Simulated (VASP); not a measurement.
CdS, 2 atoms in the cell. Symmetry: F-43m, No. 216, cubic system. The conventional cell has a = 5.840 Å, b = 5.840 Å, c = 5.840 Å, α = 90.00°, β = 90.00°, γ = 90.00°. Cd (site symmetry -43m) has 4 S at 2.53 Å within 3.3 Å. Within 3.3 Å of S (site symmetry -43m) lie 4 Cd at 2.53 Å. 

```yaml
Program: VASP 6.6.1
Task: relaxation of cell and atoms
Functional: r2SCAN
Potentials_or_basis: VASP PAW PBE potentials, release 64 (Cd, S)
Cutoff: 550 eV
k_mesh: 8 × 8 × 8
Occupations: gaussian, width 0.02 eV
Spin: no spin polarisation
Dipole_correction: no
Further_INCAR_settings: ALGO = Normal; EDIFF = 1e-07; IBRION = 2; EDIFFG = -0.002; NSW = 100; ISIF = 3
```

Potentials or basis: VASP PAW PBE potentials, release 64 (Cd, S).

Launch:

```console
$ cat potpaw_PBE.64/Cd/POTCAR potpaw_PBE.64/S/POTCAR > POTCAR
$ cp INCAR.step1 INCAR
$ mpirun -np 1 vasp_std > vasp.out
$ cp INCAR.step2 INCAR
$ mpirun -np 1 vasp_std > vasp.out
```

Hardware: 1 thread of Intel(R) Xeon(R) Processor (Emerald Rapids), on a shared host.

How long does it take, and how much memory?

Run time: 3.6 min on 1 thread of Intel(R) Xeon(R) Processor (Emerald Rapids), with other jobs on the host, peak memory 0.21 GiB. Counts: k points 29, ion steps 3.
